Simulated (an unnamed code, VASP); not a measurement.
**Two plane-wave programs on Ti**

```
CELL_PARAMETERS angstrom
0.00000 2.00053 2.00053
1.89551 0.00000 2.00053
1.89551 2.00053 0.00000
ATOMIC_POSITIONS crystal
Ti 0.00000 0.00000 0.00000
```

Change from the starting cell: normal strain along x -0.0525, normal strain along y +0.0000.

Alike in both runs: task single point; functional LDA; k mesh 20 × 20 × 20; occupations gaussian, width 0.15 eV; no spin polarisation.

```csv
,VASP,unnamed code
version,VASP 6.6.1,unnamed code
potentials or method,"VASP PAW LDA potentials, release 64 (Ti_sv), cutoff 520 eV","scalar-relativistic, plane waves, PAW"
valence electrons in the cell,12,12
```

VASP gave:

| Quantity | Value |
| --- | --- |
| gap on the k mesh at the Fermi level (eV) | none |
| pressure (GPa) | 7.0 |
| traceless stress, the component that is largest in VASP (GPa) | 1.12 |

**Question.** Estimate the unnamed code's values.

**Answer.** gap on the k mesh at the Fermi level (eV): none; pressure (GPa): 7.3; traceless stress, the component that is largest in VASP (GPa): 1.10.

LDA's correlation is that of Perdew and Zunger in VASP and of Perdew and Wang (1992) in the unnamed code. A gap of «none» marks a metal or a gap that the smearing closes.

Time and hardware:

|  | VASP | unnamed code |
| --- | --- | --- |
| wall time | not given | 3.5 s |
| run on | 1 core | 1 thread |
| processor | AMD EPYC 9R45 (Zen 5) | AMD EPYC 9R45 (Zen 5) |
| launch command | `mpirun -np 1 vasp_std > vasp.out` | `dft run input.yaml --threads 1 --pin off --max-ram 2048MiB --backend cpu --events-out ev --progress --plain --runs-dir out` |

Each time is that of a single run on a shared host, so it is rough. A time includes anything else that the run computed. The unnamed code was a development build.
